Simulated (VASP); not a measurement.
# Si7Mo (Cmm2) in VASP: single point with PBE

Aim: the single point of Si7Mo with PBE.

Everything below comes from runs of VASP 6.6.1. Logs are shortened: lines on timing, memory, paths and dates and some standing lists are left out, and cuts for length are marked.

### 1 The cell of the first run

It takes space group Cmm2 (No. 35, orthorhombic). The conventional cell has a = 5.339 Å, b = 10.840 Å, c = 4.924 Å, α = 90.00°, β = 90.00°, γ = 90.00°. Si (site symmetry 1) has 7 Si at 2.29 to 3.11 Å and 1 Mo at 2.44 Å within 3.2 Å. Within 3.5 Å of Si (site symmetry 2) lie 8 Si at 2.67 to 3.21 Å and 2 Mo at 3.31 Å. Si (site symmetry mm2) has 2 Mo at 2.44 to 2.49 Å and 8 Si at 2.57 to 3.21 Å within 3.3 Å. Mo (site symmetry mm2) has 10 Si at 2.44 to 3.31 Å within 3.4 Å.

The cell was generated, and may not be a known phase.

### 2 Single point, PBE

Input file INCAR:

```
SYSTEM = Si7Mo
  ALGO = Normal
  EDIFF = 1E-6
  ENCUT = 500
  GGA = PE
  GGA_COMPAT = .FALSE.
  ISIF = 2
  ISMEAR = 0
  LASPH = .TRUE.
  LCHARG = .FALSE.
  LREAL = .FALSE.
  LWAVE = .FALSE.
  NBANDS = 31
  NELM = 120
  PREC = Accurate
  SIGMA = 0.2
```

Input file KPOINTS:

```
k-points
0
G
  4 4 3
  0 0 0
```

Input file POSCAR:

```
Si7Mo
1.0
    2.6693728382     -5.4197677563      0.0000000000
    2.6693728382      5.4197677563      0.0000000000
    0.0000000000      0.0000000000      4.9243571308
Si Mo
7 1
Direct
    0.6417762023      0.9285337880      0.1805835247
    0.3582237977      0.0714662120      0.1805835247
    0.0714662120      0.3582237977      0.1805835247
    0.9285337880      0.6417762023      0.1805835247
    0.0000000000      0.5000000000      0.6809112746
    0.5000000000      0.0000000000      0.6809112746
    0.5000000000      0.5000000000     -0.0988534692
    0.5000000000      0.5000000000      0.4064453210
```

Potentials or basis: VASP PAW PBE potentials, release 64 (Si, Mo_sv).

Run with:

```console
$ cat potpaw_PBE.64/Si/POTCAR potpaw_PBE.64/Mo_sv/POTCAR > POTCAR
$ mpirun -np 1 vasp_std > vasp.out
```

OUTCAR:

```text
SYSTEM = Si7Mo
   EDIFF = 1E-6
   ENCUT = 500
   GGA = PE
   ISIF = 2
   ISMEAR = 0
   LASPH = .TRUE.
   LREAL = .FALSE.
   NELM = 120
   PREC = Accurate

 ion  position               nearest neighbor table
   1  0.642  0.929  0.181-   3 2.29   2 2.34   8 2.44   7 2.57   6 2.72   6 2.73   3 3.04   4 3.11

   2  0.358  0.071  0.181-   4 2.29   1 2.34   8 2.44   7 2.57   6 2.72   6 2.73   4 3.04   3 3.11

   3  0.071  0.358  0.181-   1 2.29   4 2.34   8 2.44   7 2.57   5 2.72   5 2.73   1 3.04   2 3.11

   4  0.929  0.642  0.181-   2 2.29   3 2.34   8 2.44   7 2.57   5 2.72   5 2.73   2 3.04   1 3.11

   5  0.000  0.500  0.681-   6 2.67   6 2.67   3 2.72   4 2.72   4 2.73   3 2.73   8 3.31   8 3.31

   6  0.500  0.000  0.681-   5 2.67   5 2.67   1 2.72   2 2.72   2 2.73   1 2.73   8 3.31   8 3.31

   7  0.500  0.500  0.901-   8 2.44   8 2.49   2 2.57   3 2.57   4 2.57   1 2.57
   8  0.500  0.500  0.406-   7 2.44   2 2.44   3 2.44   4 2.44   1 2.44   7 2.49   5 3.31   6 3.31
                             6 3.31   5 3.31

  LATTYP: Found a base centered orthorhombic cell.
 ALAT       =     5.3387456764
 B/A-ratio  =     2.0303524778
 C/A-ratio  =     0.9223809167

  Lattice vectors:

 A1 = (   2.6693728382,  -5.4197677563,   0.0000000000)
 A2 = (   2.6693728382,   5.4197677563,   0.0000000000)
 A3 = (   0.0000000000,   0.0000000000,   4.9243571308)

Analysis of symmetry for initial positions (statically):
=====================================================================
 Subroutine PRICEL returns:
 Original cell was already a primitive cell.

 Routine SETGRP: Setting up the symmetry group for a
 base centered orthorhombic supercell.

 Subroutine GETGRP returns: Found  4 space group operations
 (whereof  4 operations were pure point group operations)
 out of a pool of  8 trial point group operations.

The static configuration has the point symmetry C_2v.

Analysis of symmetry for dynamics (positions and initial velocities):
=====================================================================
 Subroutine PRICEL returns:
 Original cell was already a primitive cell.

 Routine SETGRP: Setting up the symmetry group for a
 base centered orthorhombic supercell.

 Subroutine GETGRP returns: Found  4 space group operations
 (whereof  4 operations were pure point group operations)
 out of a pool of  8 trial point group operations.

The dynamic configuration has the point symmetry C_2v.

 Subroutine INISYM returns: Found  4 space group operations
 (whereof  4 operations are pure point group operations),
 and found     1 'primitive' translations

----------------------------------------------------------------------------------------

                                     Primitive cell

  volume of cell :     142.4851

  direct lattice vectors                    reciprocal lattice vectors
     2.669372838 -5.419767756  0.000000000     0.187309915 -0.092254876  0.000000000
     2.669372838  5.419767756  0.000000000     0.187309915  0.092254876  0.000000000
     0.000000000  0.000000000  4.924357131     0.000000000  0.000000000  0.203072193

  length of vectors
     6.041476134  6.041476134  4.924357131     0.208796471  0.208796471  0.203072193

  position of ions in fractional coordinates (direct lattice)
     0.641776202  0.928533788  0.180583525
     0.358223798  0.071466212  0.180583525
     0.071466212  0.358223798  0.180583525
     0.928533788  0.641776202  0.180583525
     0.000000000  0.500000000  0.680911275
     0.500000000  0.000000000  0.680911275
     0.500000000  0.500000000  0.901146531
     0.500000000  0.500000000  0.406445321

  ion indices of the primitive-cell ions
   primitive index   ion index
                 1           1
                 2           2
                 3           3
                 4           4
                 5           5
                 6           6
                 7           7
                 8           8

----------------------------------------------------------------------------------------

 KPOINTS: k-points

Automatic generation of k-mesh.
 Grid dimensions read from file:
 generate k-points for:    4    4    3

 Generating k-lattice:

  Cartesian coordinates                     Fractional coordinates (reciprocal lattice)
     0.046827479 -0.023063719  0.000000000     0.250000000  0.000000000  0.000000000
     0.046827479  0.023063719  0.000000000     0.000000000  0.250000000  0.000000000
     0.000000000  0.000000000  0.067690731     0.000000000  0.000000000  0.333333333

  Length of vectors
     0.052199118  0.052199118  0.067690731

  Shift w.r.t. Gamma in fractional coordinates (k-lattice)
     0.000000000  0.000000000  0.000000000

 Subroutine IBZKPT returns following result:
 ===========================================

 Found     14 irreducible k-points:

 Following reciprocal coordinates:
            Coordinates               Weight
  0.000000  0.000000  0.000000      1.000000
  0.250000  0.000000  0.000000      4.000000
  0.500000  0.000000  0.000000      2.000000
  0.250000  0.250000  0.000000      2.000000
  0.500000  0.250000  0.000000      4.000000
 -0.250000  0.250000  0.000000      2.000000
  0.500000  0.500000  0.000000      1.000000
  0.000000  0.000000  0.333333      2.000000
  0.250000  0.000000  0.333333      8.000000
  0.500000  0.000000  0.333333      4.000000
  0.250000  0.250000  0.333333      4.000000
  0.500000  0.250000  0.333333      8.000000
 -0.250000  0.250000  0.333333      4.000000
  0.500000  0.500000  0.333333      2.000000
   k-points           NKPTS =     14   k-points in BZ     NKDIM =     14   number of bands    NBANDS=     31
   number of dos      NEDOS =    301   number of ions     NIONS =      8
   total plane-waves  NPLWV =  82944
   dimension x,y,z NGX =    48 NGY =   48 NGZ =   36
   dimension x,y,z NGXF=    96 NGYF=   96 NGZF=   72
   ions per type =               7   1
   NGX,Y,Z   is equivalent  to a cutoff of  13.21, 13.21, 12.15 a.u.
   NGXF,Y,Z  is equivalent  to a cutoff of  26.42, 26.42, 24.31 a.u.
 SYSTEM =  Si7Mo
   PREC   = accura    normal or accurate (medium, high low for compatibility)
   ISTART =      0    job   : 0-new  1-cont  2-samecut
   ICHARG =      2    charge: 1-file 2-atom 10-const
   ISPIN  =      1    spin polarized calculation?
   LNONCOLLINEAR =      F non collinear calculations
   LSORBIT =      F    spin-orbit coupling
   LASPH  =      T    aspherical Exc in radial PAW
   ENCUT  =  500.0 eV  36.75 Ry    6.06 a.u.  11.02 11.02  8.98*2*pi/ulx,y,z
   NELM   =    120;   NELMIN=  2; NELMDL= -5     # of ELM steps
   EDIFF  = 0.1E-05   stopping-criterion for ELM
   LREAL  =      F    real-space projection
   EDIFFG = 0.1E-04   stopping-criterion for IOM
   NSW    =      0    number of steps for IOM
   IBRION =     -1    ionic relax: 0-MD 1-quasi-New 2-CG
   NFREE  =      0    steps in history (QN), initial steepest desc. (CG)
   ISIF   =      2    stress and relaxation
   ISYM   =      2    0-nonsym 1-usesym 2-fastsym
   POTIM  = 0.5000    time-step for ionic-motion
   TEBEG  =    0.0;   TEEND  =   0.0 temperature during run
   PSTRESS=    0.0 pullay stress
   NELECT =      42.0000    total number of electrons
   NUPDOWN=      -1.0000    fix difference up-down
   EMIN   =  10.00;   EMAX   =-10.00  energy-range for DOS
   EFERMI =   0.00;   METHOD = LEGACY
   ISMEAR =     0;   SIGMA  =   0.20  broadening in eV -4-tet -1-fermi 0-gaus
   EFERMI_NEDOS =   21; number of points for ismear=-14 and -15
   IALGO  =     38    algorithm
   IMIX   =      4    mixing-type and parameters
     AMIX     =   0.40;   BMIX     =  1.00
     AMIX_MAG =   1.60;   BMIX_MAG =  1.00
  volume/ion in A,a.u.               =      17.81       120.19
  Fermi-wavevector in a.u.,A,eV,Ry     =   1.089519  2.058892 16.150816  1.187051
  Thomas-Fermi vector in A             =   2.225724
   LORBIT       =      0    0 simple, 1 ext, 2 COOP (PROOUT), +10 PAW based schemes
   GGA     = PE    functional components
   LHFCALC =     F    Hartree Fock is set to
   AEXX    =    0.0000 exact exchange contribution
   IVDW    =     0    specifies the selected vdW correction
   LEPSILON=     F    determine dielectric tensor
   LRPA    =     F    only Hartree local field effects (RPA)
 non-spin polarized calculation
 Gauss-broadening in eV      SIGMA  =   0.20
  energy-cutoff  :      500.00
  volume of cell :      142.49
 maximum number of plane-waves:      3642
 NGX is ok and might be reduce to    48

 number of electron      42.0000000 magnetization

 Free energy of the ion-electron system (eV)
  ---------------------------------------------------
  ext. energy  EPLUGINS =         0.00000000
  ---------------------------------------------------
  free energy    TOTEN  =       -45.57627819 eV

  energy without entropy =      -45.50535039  energy(sigma->0) =      -45.54081429

 E-fermi :   7.4470     XC(G=0): -10.3360

 val. band max:        7.4036003939   @ k =   0.0000   0.0000   0.3333
 cond. band min:       7.4538040624   @ k =   0.5000   0.2500   0.0000
 fundamental gap:      0.0502036685
 Fermi energy:         7.4469770366

 k-point     1 :       0.0000    0.0000    0.0000
  band No.  band energies     occupation
      1     -53.0241      2.00000
      2     -27.4066      2.00000
      3     -27.1677      2.00000
      4     -27.0850      2.00000
      5      -5.0898      2.00000
      6      -1.0677      2.00000
[... 23 lines left out ...]
     30      11.6965      0.00000
     31      12.2910      0.00000

 k-point     2 :       0.2500    0.0000    0.0000
  band No.  band energies     occupation
      1     -53.0241      2.00000
      2     -27.4066      2.00000
      3     -27.1677      2.00000
      4     -27.0852      2.00000
      5      -4.7236      2.00000
      6      -2.0092      2.00000
[... 23 lines left out ...]
     30      11.1920      0.00000
     31      12.1618      0.00000

 k-point     3 :       0.5000    0.0000    0.0000
  band No.  band energies     occupation
      1     -53.0241      2.00000
      2     -27.4065      2.00000
      3     -27.1678      2.00000
      4     -27.0854      2.00000
      5      -3.8167      2.00000
      6      -3.4632      2.00000
[... 23 lines left out ...]
     30      11.6251      0.00000
     31      12.2204      0.00000

 k-point     4 :       0.2500    0.2500    0.0000
  band No.  band energies     occupation
      1     -53.0241      2.00000
      2     -27.4065      2.00000
      3     -27.1678      2.00000
      4     -27.0854      2.00000
      5      -3.9124      2.00000
      6      -3.2392      2.00000
[... 23 lines left out ...]
     30      11.6808      0.00000
     31      11.8781      0.00000

 k-point     5 :       0.5000    0.2500    0.0000
  band No.  band energies     occupation
      1     -53.0241      2.00000
      2     -27.4065      2.00000
      3     -27.1678      2.00000
      4     -27.0852      2.00000
      5      -4.2721      2.00000
      6      -2.7953      2.00000
[... 23 lines left out ...]
     30      10.9869      0.00000
     31      11.5790      0.00000
[... 202 lines left out ...]
     30      11.5645      0.00000
     31      12.2577      0.00000

 k-point    12 :       0.5000    0.2500    0.3333
  band No.  band energies     occupation
      1     -53.0240      2.00000
      2     -27.4103      2.00000
      3     -27.1677      2.00000
      4     -27.0852      2.00000
      5      -3.7698      2.00000
      6      -2.3416      2.00000
[... 23 lines left out ...]
     30      11.4784      0.00000
     31      12.2202      0.00000

 k-point    13 :      -0.2500    0.2500    0.3333
  band No.  band energies     occupation
      1     -53.0240      2.00000
      2     -27.4103      2.00000
      3     -27.1677      2.00000
      4     -27.0849      2.00000
      5      -4.3341      2.00000
      6      -2.0564      2.00000
[... 23 lines left out ...]
     30      11.8501      0.00000
     31      12.2799      0.00000

 k-point    14 :       0.5000    0.5000    0.3333
  band No.  band energies     occupation
      1     -53.0240      2.00000
      2     -27.4103      2.00000
      3     -27.1678      2.00000
      4     -27.0850      2.00000
      5      -3.8830      2.00000
      6      -2.8164      2.00000
[... 23 lines left out ...]
     30      11.1843      0.00000
     31      11.4187      0.00000

------------------------ aborting loop because EDIFF is reached ----------------------------------------

  FORCE on cell =-STRESS in cart. coord.  units (eV):
  Direction    XX          YY          ZZ          XY          YZ          ZX
  --------------------------------------------------------------------------------------
  -------------------------------------------------------------------------------------
  Total        0.0581034      0.4650069      0.6215853      0.0000000      0.0000000      0.0000000
  in kB        0.6533453      5.2287815      6.9894312      0.0000000      0.0000000      0.0000000
  external PRESSURE =       4.2905193 kB  Pullay stress =       0.0000000 kB

 VOLUME and BASIS-vectors are now :
 -----------------------------------------------------------------------------
  energy-cutoff  :      500.00
  volume of cell :      142.49
      direct lattice vectors                 reciprocal lattice vectors
     2.669372838 -5.419767756  0.000000000     0.187309915 -0.092254876  0.000000000
     2.669372838  5.419767756  0.000000000     0.187309915  0.092254876  0.000000000
     0.000000000  0.000000000  4.924357131     0.000000000  0.000000000  0.203072193

 POSITION                                       TOTAL-FORCE (eV/Angst)
 -----------------------------------------------------------------------------------
      4.19174      1.55416      0.88926         0.011789     -0.041539     -0.000416
      1.14700     -1.55416      0.88926        -0.011789      0.041539     -0.000416
      1.14700      1.55416      0.88926        -0.011789     -0.041539     -0.000416
      4.19174     -1.55416      0.88926         0.011789      0.041539     -0.000416
      1.33469      2.70988      3.35305         0.000000      0.000000     -0.028725
      1.33469     -2.70988      3.35305         0.000000      0.000000     -0.028725
      2.66937      0.00000      4.43757         0.000000      0.000000      0.014257
      2.66937      0.00000      2.00148         0.000000      0.000000      0.044858
 -----------------------------------------------------------------------------------
    total drift:                               -0.000000      0.000000      0.000365

  FREE ENERGIE OF THE ION-ELECTRON SYSTEM (eV)
  ---------------------------------------------------
  free  energy   TOTEN  =       -45.5762781861 eV

  energy  without entropy=      -45.5053503935  energy(sigma->0) =      -45.54081429
```

It took 60 s on 1 thread of Intel Xeon (Emerald Rapids), shared host; peak memory 0.29 GiB.

Results:

* Free energy: -45.5763 eV
* Pressure: 0.4 GPa
* Largest force: 0.045 eV/Å
* Band gap on the k mesh: zero (bands 21 and 22 overlap by 0.51 eV)

Forces on the atoms (eV/Å):
```
Si   0.012 -0.042  0.000
Si  -0.012  0.042  0.000
Si  -0.012 -0.042  0.000
Si   0.012  0.042  0.000
Si   0.000  0.000 -0.029
Si   0.000  0.000 -0.029
Si   0.000  0.000  0.014
Mo   0.000  0.000  0.045
```

Caveat: the k points lie up to 0.43 Å⁻¹ apart, too coarse for converged energies and pressures of a metal.

The gap in the log of VASP goes by the Fermi energy; the results here count the filled bands.